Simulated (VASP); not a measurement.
Set up this calculation in VASP 6.6.1, as the native input.

| Item | Value |
| --- | --- |
| Task | relaxation of cell and atoms |
| Functional | PBE |
| Dispersion | D3(BJ) |
| Potentials or basis | VASP PAW PBE potentials, release 64 (Hf_pv, C) |
| Cutoff | 600 eV |
| k mesh | 11 × 11 × 11 |
| Occupations | methfessel-paxton, width 0.1 eV |
| Spin | no spin polarisation |
| Dipole correction | no |
| Further INCAR settings | ALGO = Normal; EDIFF = 1e-07; IBRION = 2; EDIFFG = -0.01; NSW = 80; ISIF = 3 |

The structure of HfC lies in POSCAR:

```
HfC
1.0
    3.2880470000      0.0000000000      0.0000000000
    1.6440235000      2.8475322308      0.0000000000
    1.6440235000      0.9491774103      2.6846791334
Hf C
1 1
Direct
    0.5000000000      0.5000000000      0.5000000000
    0.0000000000      0.0000000000      0.0000000000
```

One way to write it, as run:

INCAR

```
SYSTEM = HfC
  PREC = Accurate
  ENCUT = 600
  EDIFF = 1E-7
  ISMEAR = 1
  SIGMA = 0.1
  LREAL = .FALSE.
  LASPH = .TRUE.
  NELM = 120
  ALGO = Normal
  ISIF = 3
  LWAVE = .FALSE.
  LCHARG = .FALSE.
  GGA = PE
  IVDW = 12
  IBRION = 2
  NSW = 80
  EDIFFG = -0.01
  GGA_COMPAT = .FALSE.
  NELMIN = 4
```

KPOINTS

```
regular mesh
0
G
  11 11 11
  0 0 0
```

Potentials or basis: VASP PAW PBE potentials, release 64 (Hf_pv, C).

Launch:

```sh
$ cat potpaw_PBE.64/Hf_pv/POTCAR potpaw_PBE.64/C/POTCAR > POTCAR
$ mpirun -np 1 vasp_std > vasp.out
```

Results of the run:

The relaxed volume is 12.30 Å³/atom. The relaxed cell is a = 3.264 Å, b = 3.264 Å, c = 3.264 Å, α = 60.00°, β = 60.00°, γ = 60.00° and the space group after relaxing (to 0.1 Å) is Fm-3m (No. 225). The energy gained by relaxing is 4.5 meV/atom and the ionic steps are 3. The pressure after relaxing is 0.0 GPa and the band gap on the k mesh is zero (bands 7 and 8 overlap by 1.44 eV). The dispersion energy per atom is -0.366 eV.

Caveat: spin-orbit coupling is left out, which moves the levels of the heavy elements.

Wall time 46 s on 1 thread of Intel Xeon 8481C, on a shared host, peak memory 0.19 GiB.
